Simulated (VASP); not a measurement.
Crystal: MnO.

```
Mn O
1.0
     3.37170    0.00000    0.00000
    -1.68585    2.91998    0.00000
     0.00000    0.00000    5.38550
Mn O
2 2
Direct
  0.33333 0.66667 0.01096
  0.66667 0.33333 0.51096
  0.33333 0.66667 0.37547
  0.66667 0.33333 0.87547
```

Base run:

| Property | Result |
| --- | --- |
| Program | VASP 6.6.1 |
| Functional | r2SCAN |
| Potentials or basis | VASP PAW PBE potentials, release 64 (Mn_pv, O) |
| Cutoff | 520 eV |
| k mesh | 6 × 6 × 4 |
| Occupations | fermi-dirac, width 0.05 eV |
| Spin | collinear spin, ferromagnetic start |
| Starting moments | [4.38, 4.38, 0.17, 0.17] μB |
| Hubbard terms | Mn d U = 2.4 eV |

Its results: band gap on the k mesh 0.16 eV; pressure 6.9 GPa; net moment 10.00 μB per cell; site moments Mn +4.58; O +0.14 μB; largest force 0.888 eV/Å.

Task: The run is repeated on the same cell with these changes: spin from collinear spin, ferromagnetic start to collinear spin; moments at the start from [4.38, 4.38, 0.17, 0.17] to [4.5, 0.0, 0.0, 0.0]. What comes out?

Result: Band gap on the k mesh zero (filled and empty bands touch); pressure 1.5 GPa; net moment 4.00 μB per cell; site moments Mn +4.53, -0.90; O +0.01, +0.11 μB; largest force 0.978 eV/Å.

Caveats: the PAW data sets were made with another functional, which shifts forces and pressure a little; the stress differs along the axes, from 4 to 13 GPa (at least some runs); the run started ferromagnetic, and an antiferromagnetic order may lie lower in energy (at least some runs); the stress differs along the axes, from -1 to 7 GPa (at least some runs).

Cost: of two timed runs behind this (r2SCAN+U single point; inputs of 4 atoms), the shorter took 3.1 min of wall time and the longer 5.4 min, on one MPI rank of Intel Xeon 8481C. Launch command: `mpirun -np 1 vasp_std > vasp.out`. The hosts were shared, so the times are rough.
